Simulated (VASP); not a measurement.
Wanted: the native input for a VASP 6.6.1 run.

| Item | Value |
| --- | --- |
| Task | density of states |
| Functional | PBE |
| Potentials or basis | VASP PAW PBE potentials, release 64 (Hf_pv) |
| Cutoff | 520 eV |
| k mesh | 10 × 10 × 1 |
| Occupations | fermi-dirac, width 0.05 eV |
| Spin | no spin polarisation |
| Dipole correction | yes |
| k mesh for the DOS | 15 × 15 × 1 |
| Occupations for the DOS | tetrahedron |
| Further INCAR settings | ALGO = Normal; EDIFF = 1e-06; NBANDS = 11 |

Sheet: Hf, a sheet with vacuum.

```
CELL_PARAMETERS angstrom
2.77876 0.00000 0.00000
0.00000 2.77876 0.00000
0.00000 0.00000 23.80000
ATOMIC_POSITIONS crystal
Hf 0.00000 0.00000 0.29412
```

The input as run:

POSCAR

```
Hf
1.0
    2.7787600000      0.0000000000      0.0000000000
    0.0000000000      2.7787600000      0.0000000000
    0.0000000000      0.0000000000     23.8000000000
Hf
1
Direct
    0.0000000000      0.0000000000      0.2941200000
```

INCAR.step1

```
ALGO = Normal
DIPOL = 0.5 0.5 0.294
EDIFF = 1E-6
ENCUT = 520
GGA = PE
IDIPOL = 3
ISIF = 2
ISMEAR = -1
LASPH = T
LCHARG = T
LDIPOL = T
LMAXMIX = 4
LREAL = F
LWAVE = F
NBANDS = 11
NELM = 80
PREC = Accurate
SIGMA = 0.05
```

KPOINTS.step1

```
k-points
0
Gamma
  10 10 1
```

INCAR.step2

```
ALGO = Normal
DIPOL = 0.5 0.5 0.294
EDIFF = 1E-6
ENCUT = 520
GGA = PE
ICHARG = 11
IDIPOL = 3
ISIF = 2
ISMEAR = -5
LASPH = T
LCHARG = F
LDIPOL = T
LMAXMIX = 4
LORBIT = 11
LREAL = F
LWAVE = F
NBANDS = 11
NEDOS = 2001
NELM = 80
PREC = Accurate
SIGMA = 0.05
```

KPOINTS.step2

```
k-points
0
Gamma
  15 15 1
```

Potentials or basis: VASP PAW PBE potentials, release 64 (Hf_pv).

Run with:

```bash
$ cat potpaw_PBE.64/Hf_pv/POTCAR > POTCAR
$ cp INCAR.step1 INCAR
$ cp KPOINTS.step1 KPOINTS
$ mpirun -np 1 vasp_std > vasp.out
$ cp INCAR.step2 INCAR
$ cp KPOINTS.step2 KPOINTS
$ mpirun -np 1 vasp_std > vasp.out
```

It gave:

- Valence electrons inside the program's atomic spheres: Hf 8.33

Caveat: spin-orbit coupling is left out, which moves the levels of the heavy elements.

Wall time 41 s on 1 thread of Intel(R) Xeon(R) 6975P-C (Granite Rapids), with other jobs on the host, peak memory 0.31 GiB.
